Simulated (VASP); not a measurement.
# Ti3Sb4: single point with PBE

Ti3Sb4:

```
CELL_PARAMETERS angstrom
5.54193 0.00000 0.00000
0.00000 5.54193 0.00000
0.00000 0.00000 5.54193
ATOMIC_POSITIONS crystal
Ti 0.00000 0.50000 0.50000
Ti 0.50000 0.00000 0.50000
Ti 0.50000 0.50000 0.00000
Sb 0.50000 0.00000 0.00000
Sb 0.00000 0.50000 0.00000
Sb 0.00000 0.00000 0.50000
Sb 0.50000 0.50000 0.50000
```

The cell was generated, and may not be a known phase.

| Quantity | Value |
| --- | --- |
| Program | VASP 6.6.1 |
| Task | single point |
| Functional | PBE |
| Potentials or basis | VASP PAW PBE potentials, release 64 (Ti_sv, Sb) |
| Cutoff | 520 eV |
| k mesh | 8 × 8 × 8 |
| Occupations | gaussian, width 0.1 eV |
| Spin | no spin polarisation |

```json
{
  "Pressure": "-0.1 GPa",
  "Band gap on the k mesh": "zero (bands 28 and 29 overlap by 0.98 eV)"
}
```

Levels at points of the mesh, in eV from the Fermi level:
| k point | band 25 | band 26 | band 27 | band 28 | band 29 | band 30 | band 31 | band 32 |
| --- | --- | --- | --- | --- | --- | --- | --- | --- |
| (0.00, 0.00, 0.00) | -1.01 | -0.75 | -0.75 | -0.75 | 0.16 | 0.16 | 0.25 | 0.25 |
| (0.50, 0.00, 0.00) | -0.88 | -0.68 | -0.68 | -0.59 | -0.59 | 0.00 | 0.22 | 0.97 |
| (0.50, 0.50, 0.00) | -2.22 | -2.20 | -2.12 | 0.39 | 0.52 | 0.82 | 0.82 | 1.14 |
| (0.50, 0.50, 0.50) | -2.28 | -2.28 | -0.16 | -0.16 | 0.73 | 0.73 | 0.73 | 0.99 |

It took 4.3 min on 1 thread of Intel Xeon 8481C, with other jobs on the host, peak memory 0.37 GiB.

Caveat: spin-orbit coupling is left out, which moves the levels of the heavy elements.
